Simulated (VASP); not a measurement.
Here is a VASP 6.6.1 calculation.

File INCAR:

```
SYSTEM = Co
ALGO = Normal
EDIFF = 1E-6
ENCUT = 520
GGA = PE
ISIF = 2
ISMEAR = -1
LASPH = .True.
LCHARG = .False.
LREAL = .False.
LWAVE = .False.
NBANDS = 16
NELM = 100
PREC = Accurate
SIGMA = 0.1
```

KPOINTS

```
k-points
0
Gamma
  21 21 12
  0 0 0
```

Contents of POSCAR:

```
Co
1.0
    2.4583936733      0.0000000000      0.0000000000
   -1.2291968366      2.1290313736      0.0000000000
    0.0000000000      0.0000000000      3.9606917934
Co
2
Direct
    0.3333333333      0.6666666667      0.2500000000
    0.6666666667      0.3333333333      0.7500000000
```

Potentials or basis: VASP PAW PBE potentials, release 64 (Co).

The run is started by

```console
$ cat potpaw_PBE.64/Co/POTCAR > POTCAR
$ mpirun -np 1 vasp_std > vasp.out
```

Problem. What does it give for the pressure?

Solution. -0.7 GPa.

Problem. Predict the band gap on the k mesh.

Solution. Zero (band 9 reaches 11.23 eV, above the bottom of band 10 at 9.66 eV).

Stress tensor (GPa, compression positive):
```
-0.69  0.00  0.00
 0.00 -0.69  0.00
 0.00  0.00 -0.77
```

Caveat: the run has no spin polarisation. Spin polarisation is off, so any magnetic state and its effect on volume and gap are missing.

The PBE single point behind this (2 atoms in its input) took 66 s of wall time on one MPI rank of Intel Xeon Platinum 8259CL (Skylake/Cascade Lake). The host was shared, so the time is rough.
